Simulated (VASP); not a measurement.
# MgTiF4 (P4/mmm) in VASP: single point with PBE

Aim: the single point of MgTiF4 with PBE.

All numbers are computed with VASP 6.6.1; they aren't measurements. Logs are shortened: lines on timing, memory, paths and dates and some standing lists are left out, and cuts for length are marked.

**1. The cell of the first run**

Symmetry: P4/mmm, No. 123, tetragonal system. The conventional cell has a = 3.728 Å, b = 3.728 Å, c = 5.214 Å, α = 90.00°, β = 90.00°, γ = 90.00°. Mg (site symmetry 4/mmm) has 8 F at 2.24 Å within 3.0 Å. Ti (site symmetry 4/mmm) has 8 F at 2.31 Å within 3.1 Å. Within 3.0 Å of F (site symmetry 2mm) lie 2 Mg at 2.24 Å and 2 Ti at 2.31 Å and 6 F at 2.48 to 2.74 Å.

**2. Single point, PBE, collinear spin (strained)**

File INCAR:

```
PREC = Accurate
ENCUT = 520
EDIFF = 1E-6
ISMEAR = 0
SIGMA = 0.05
LREAL = F
LASPH = T
NELM = 150
ALGO = Normal
ISIF = 2
LWAVE = F
LCHARG = F
ISPIN = 2
MAGMOM = 0 1.58 0 0 0 0
LORBIT = 11
LMAXMIX = 4
GGA = PE
NBANDS = 34
```

File KPOINTS:

```
Automatic mesh
0
Gamma
  10 10 8
```

File POSCAR:

```
MgTiF4
1.0
    3.7278472363      0.0000000000      0.0000000000
    0.0000000000      3.7278472363      0.0000000000
    0.0000000000      0.0000000000      5.2138006654
Mg Ti F
1 1 4
Direct
    0.0000000000      0.0000000000      0.5000000000
    0.5000000000      0.5000000000      0.0000000000
    0.5000000000      0.0000000000      0.2623945386
    0.5000000000      0.0000000000      0.7376054614
    0.0000000000      0.5000000000      0.7376054614
    0.0000000000      0.5000000000      0.2623945386
```

Potentials or basis: VASP PAW PBE potentials, release 64 (Mg, Ti_sv, F).

Run with:

```sh
$ cat potpaw_PBE.64/Mg/POTCAR potpaw_PBE.64/Ti_sv/POTCAR potpaw_PBE.64/F/POTCAR > POTCAR
$ mpirun -np 1 vasp_std > vasp.out
```

OUTCAR:

```text
PREC = Accurate
   ENCUT = 520
   EDIFF = 1E-6
   ISMEAR = 0
   LREAL = F
   LASPH = T
   NELM = 150
   ISIF = 2
   ISPIN = 2
   LORBIT = 11
   GGA = PE

 ion  position               nearest neighbor table
   1  0.000  0.000  0.500-   3 2.24   4 2.24   5 2.24   6 2.24   5 2.24   6 2.24   3 2.24   4 2.24

   2  0.500  0.500  0.000-   3 2.31   4 2.31   5 2.31   6 2.31   3 2.31   4 2.31   5 2.31   6 2.31

   3  0.500  0.000  0.262-   1 2.24   1 2.24   2 2.31   2 2.31
   4  0.500  0.000  0.738-   1 2.24   1 2.24   2 2.31   2 2.31
   5  0.000  0.500  0.738-   1 2.24   1 2.24   2 2.31   2 2.31
   6  0.000  0.500  0.262-   1 2.24   1 2.24   2 2.31   2 2.31

  LATTYP: Found a simple tetragonal cell.
 ALAT       =     3.7278472363
 C/A-ratio  =     1.3986089920

  Lattice vectors:

 A1 = (   3.7278472363,   0.0000000000,   0.0000000000)
 A2 = (   0.0000000000,   3.7278472363,   0.0000000000)
 A3 = (   0.0000000000,   0.0000000000,   5.2138006654)

Analysis of symmetry for initial positions (statically):
=====================================================================
 Subroutine PRICEL returns:
 Original cell was already a primitive cell.

 Routine SETGRP: Setting up the symmetry group for a
 simple tetragonal supercell.

 Subroutine GETGRP returns: Found 16 space group operations
 (whereof 16 operations were pure point group operations)
 out of a pool of 16 trial point group operations.

The static configuration has the point symmetry D_4h.

Analysis of symmetry for dynamics (positions and initial velocities):
=====================================================================
 Subroutine PRICEL returns:
 Original cell was already a primitive cell.

 Routine SETGRP: Setting up the symmetry group for a
 simple tetragonal supercell.

 Subroutine GETGRP returns: Found 16 space group operations
 (whereof 16 operations were pure point group operations)
 out of a pool of 16 trial point group operations.

The dynamic configuration has the point symmetry D_4h.

Analysis of structural, dynamic, and magnetic symmetry:
=====================================================================
 Subroutine PRICEL returns:
 Original cell was already a primitive cell.

 Routine SETGRP: Setting up the symmetry group for a
 simple tetragonal supercell.

 Subroutine GETGRP returns: Found 16 space group operations
 (whereof 16 operations were pure point group operations)
 out of a pool of 16 trial point group operations.

The overall configuration has the point symmetry D_4h.

[... 141 lines left out ...]
 maximum number of plane-waves:      1970
 NGX is ok and might be reduce to    28

 number of electron      41.9999957 magnetization       1.9999982

 Free energy of the ion-electron system (eV)
  ---------------------------------------------------
  ext. energy  EPLUGINS =         0.00000000
  ---------------------------------------------------
  free energy    TOTEN  =       -34.67977184 eV

  energy without entropy =      -34.67976543  energy(sigma->0) =      -34.67976863

 E-fermi :   5.6238     XC(G=0):  -9.8953

 val. band max:        5.5327381212   @ k =   0.5000   0.5000   0.5000
 cond. band min:       5.6926775445   @ k =   0.0000   0.0000   0.0000
 fundamental gap:      0.1599394233
 Fermi energy:         5.6238369850

 spin component 1

 k-point     1 :       0.0000    0.0000    0.0000
  band No.  band energies     occupation
      1     -52.5286      1.00000
      2     -28.8751      1.00000
      3     -28.8323      1.00000
      4     -28.8322      1.00000
      5     -20.7447      1.00000
      6     -20.1339      1.00000
[... 853 lines left out ...]
     32      15.3377      0.00000
     33      15.9358      0.00000

 [... further k-points ...]

 spin component 2

 k-point     1 :       0.0000    0.0000    0.0000
  band No.  band energies     occupation
      1     -50.9101      1.00000
      2     -27.2749      1.00000
      3     -27.2186      1.00000
      4     -27.2185      1.00000
      5     -20.7309      1.00000
      6     -20.1079      1.00000
[... 853 lines left out ...]
     32      15.8220      0.00000
     33      16.5483      0.00000

 [... further k-points ...]

 [bands above 33 left out]

------------------------ aborting loop because EDIFF is reached ----------------------------------------

  FORCE on cell =-STRESS in cart. coord.  units (eV):
  Direction    XX          YY          ZZ          XY          YZ          ZX
  --------------------------------------------------------------------------------------
  -------------------------------------------------------------------------------------
  Total       -4.1799819     -4.1799819     -2.7403696      0.0000000      0.0000000      0.0000000
  in kB      -92.4302976    -92.4302976    -60.5967149      0.0000000      0.0000000      0.0000000
  external PRESSURE =     -81.8191033 kB  Pullay stress =       0.0000000 kB

 VOLUME and BASIS-vectors are now :
 -----------------------------------------------------------------------------
  energy-cutoff  :      520.00
  volume of cell :       72.46
      direct lattice vectors                 reciprocal lattice vectors
     3.727847236  0.000000000  0.000000000     0.268251336  0.000000000  0.000000000
     0.000000000  3.727847236  0.000000000     0.000000000  0.268251336  0.000000000
     0.000000000  0.000000000  5.213800665     0.000000000  0.000000000  0.191798664

 POSITION                                       TOTAL-FORCE (eV/Angst)
 -----------------------------------------------------------------------------------
      0.00000      0.00000      2.60690         0.000000     -0.000000      0.000000
      1.86392      1.86392      0.00000         0.000000     -0.000000      0.000000
      1.86392      0.00000      1.36807        -0.000000     -0.000000     -0.347904
      1.86392      0.00000      3.84573         0.000000     -0.000000      0.347904
      0.00000      1.86392      3.84573         0.000000      0.000000      0.347904
      0.00000      1.86392      1.36807         0.000000      0.000000     -0.347904
 -----------------------------------------------------------------------------------
    total drift:                                0.000000      0.000000      0.000000

  FREE ENERGIE OF THE ION-ELECTRON SYSTEM (eV)
  ---------------------------------------------------
  free  energy   TOTEN  =       -34.6797718370 eV

  energy  without entropy=      -34.6797654315  energy(sigma->0) =      -34.67976863

 total charge

# of ion       s       p       d       tot
------------------------------------------
    1        0.090   0.092   0.039   0.220
    2        2.071   6.022   1.966  10.059
    3        1.733   4.373   0.000   6.106
    4        1.733   4.373   0.000   6.106
    5        1.733   4.373   0.000   6.106
    6        1.733   4.373   0.000   6.106
--------------------------------------------------
tot          9.092  23.605   2.005  34.702

 magnetization (x)

# of ion       s       p       d       tot
------------------------------------------
    1        0.002   0.000   0.000   0.003
    2        0.007   0.006   1.678   1.692
    3       -0.000   0.001   0.000   0.001
    4       -0.000   0.001   0.000   0.001
    5       -0.000   0.001   0.000   0.001
    6       -0.000   0.001   0.000   0.001
--------------------------------------------------
tot          0.009   0.013   1.679   1.701
```

OSZICAR:

```text
N       E                     dE             d eps       ncg     rms          rms(c)
DAV:   1     0.443709801241E+03    0.44371E+03   -0.21577E+04 14312   0.130E+03
DAV:   2     0.682485871943E+01   -0.43688E+03   -0.41160E+03 15536   0.378E+02
DAV:   3    -0.358083257604E+02   -0.42633E+02   -0.41866E+02 19196   0.121E+02
DAV:   4    -0.381124216537E+02   -0.23041E+01   -0.22648E+01 20558   0.201E+01
DAV:   5    -0.381885166310E+02   -0.76095E-01   -0.76037E-01 15996   0.298E+00    0.143E+01
DAV:   6    -0.349223883078E+02    0.32661E+01   -0.30379E+01 17644   0.360E+01    0.913E+00
DAV:   7    -0.346815096100E+02    0.24088E+00   -0.17715E+00 15758   0.120E+01    0.374E+00
DAV:   8    -0.346615219767E+02    0.19988E-01   -0.29008E-01 16864   0.381E+00    0.211E+00
DAV:   9    -0.346774806941E+02   -0.15959E-01   -0.10624E-01 16324   0.232E+00    0.671E-01
DAV:  10    -0.346777419833E+02   -0.26129E-03   -0.19574E-02 15764   0.121E+00    0.247E-01
DAV:  11    -0.346792100628E+02   -0.14681E-02   -0.16714E-03 15982   0.276E-01    0.104E-01
DAV:  12    -0.346795518256E+02   -0.34176E-03   -0.24506E-04 16128   0.126E-01    0.528E-02
DAV:  13    -0.346797486626E+02   -0.19684E-03   -0.18558E-04 15688   0.708E-02    0.175E-02
DAV:  14    -0.346797681575E+02   -0.19495E-04   -0.17500E-05 16328   0.263E-02    0.529E-03
DAV:  15    -0.346797707275E+02   -0.25700E-05   -0.22357E-06 14134   0.825E-03    0.283E-03
DAV:  16    -0.346797718633E+02   -0.11358E-05   -0.13808E-06 13040   0.642E-03    0.119E-03
DAV:  17    -0.346797718370E+02    0.26322E-07   -0.15403E-07 10462   0.240E-03
   1 F= -.34679772E+02 E0= -.34679769E+02  d E =-.640550E-05  mag=     2.0000
```

stdout:

```text
POSCAR found type information on POSCAR MgTiF
 POSCAR found :  3 types and       6 ions
 scaLAPACK will be used
 LDA part: xc-table for (Slater+PW92), standard interpolation
 POSCAR, INCAR and KPOINTS ok, starting setup
 FFT: planning ... GRIDC
 FFT: planning ... GRID_SOFT
 FFT: planning ... GRID
 WAVECAR not read
 entering main loop
```

It took 3.2 min on 1 thread of Intel Xeon 6975P-C (Granite Rapids), shared host; peak memory 0.47 GiB.

Results:

* Free energy: -34.6798 eV
* Pressure: -8.2 GPa
* Largest force: 0.348 eV/Å
* Band gap on the k mesh: 0.16 eV (least direct gap 0.36 eV)
* Net moment: 2.00 μB per cell
* Site moments: Mg +0.00; Ti +1.69; F +0.00 μB
* Valence electrons inside the program's atomic spheres: Mg 0.22; Ti 10.06; F 6.11

Forces in eV/Å, atoms in the order of the input:
```
Mg   0.000  0.000  0.000
Ti   0.000  0.000  0.000
F    0.000  0.000 -0.348
F    0.000  0.000  0.348
F    0.000  0.000  0.348
F    0.000  0.000 -0.348
```

Stress tensor (GPa, compression positive):
```
-9.24  0.00  0.00
 0.00 -9.24  0.00
 0.00  0.00 -6.06
```

Caveat: the cell differs from its parent crystal (strained); the cell stands under tension. A k mesh can miss the band edges.
